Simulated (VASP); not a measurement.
# AlH: single point with PBE

The system is AlH.

```
Al H
1.0
     1.36202    0.78636    6.98330
    -1.36202    0.78636    6.98330
     0.00000   -1.57272    6.98330
Al H
2 2
Direct
  0.21370 0.21370 0.21370
  0.78630 0.78630 0.78630
  0.39140 0.39140 0.39140
  0.60860 0.60860 0.60860
```

```json
{
  "Program": "VASP 6.6.1",
  "Task": "single point",
  "Functional": "PBE",
  "Potentials or basis": "VASP PAW PBE potentials, release 64 (Al, H)",
  "Cutoff": "500 eV",
  "k mesh": "6 × 6 × 6",
  "Occupations": "gaussian, width 0.1 eV",
  "Spin": "no spin polarisation"
}
```

```
Pressure               : 5.7 GPa
Largest force          : 2.205 eV/Å
Band gap on the k mesh : zero (bands 4 and 5 overlap by 2.27 eV)
```

Forces in eV/Å, atoms in the order of the input:
```
Al   0.000  0.000  2.205
Al   0.000  0.000 -2.205
H    0.000  0.000  0.639
H    0.000  0.000 -0.639
```

Stress tensor (GPa, compression positive):
```
7.25 0.00 0.00
0.00 7.25 0.00
0.00 0.00 2.74
```

Levels at points of the mesh, in eV from the Fermi level:
| k point | band 2 | band 3 | band 4 | band 5 | band 6 | band 7 |
| --- | --- | --- | --- | --- | --- | --- |
| (0.00, 0.00, 0.00) | -9.40 | -6.66 | 0.48 | 3.34 | 11.68 | 11.68 |
| (0.50, 0.00, 0.00) | -5.44 | -4.70 | -2.14 | -0.74 | 1.96 | 4.84 |
| (0.50, 0.50, 0.00) | -5.40 | -4.95 | -1.66 | -1.09 | 2.31 | 4.37 |
| (0.50, 0.50, 0.50) | -9.79 | -5.81 | -1.45 | 7.19 | 8.54 | 11.67 |

Run time: 100 s on 1 thread of AMD EPYC (Zen 3), on a shared host, peak memory 0.32 GiB.

Caveat: the k points lie up to 0.45 Å⁻¹ apart, too coarse for converged energies and pressures of a metal; forces of over 1 eV/Å act on the atoms, so gaps and moduli don't describe the material at rest.
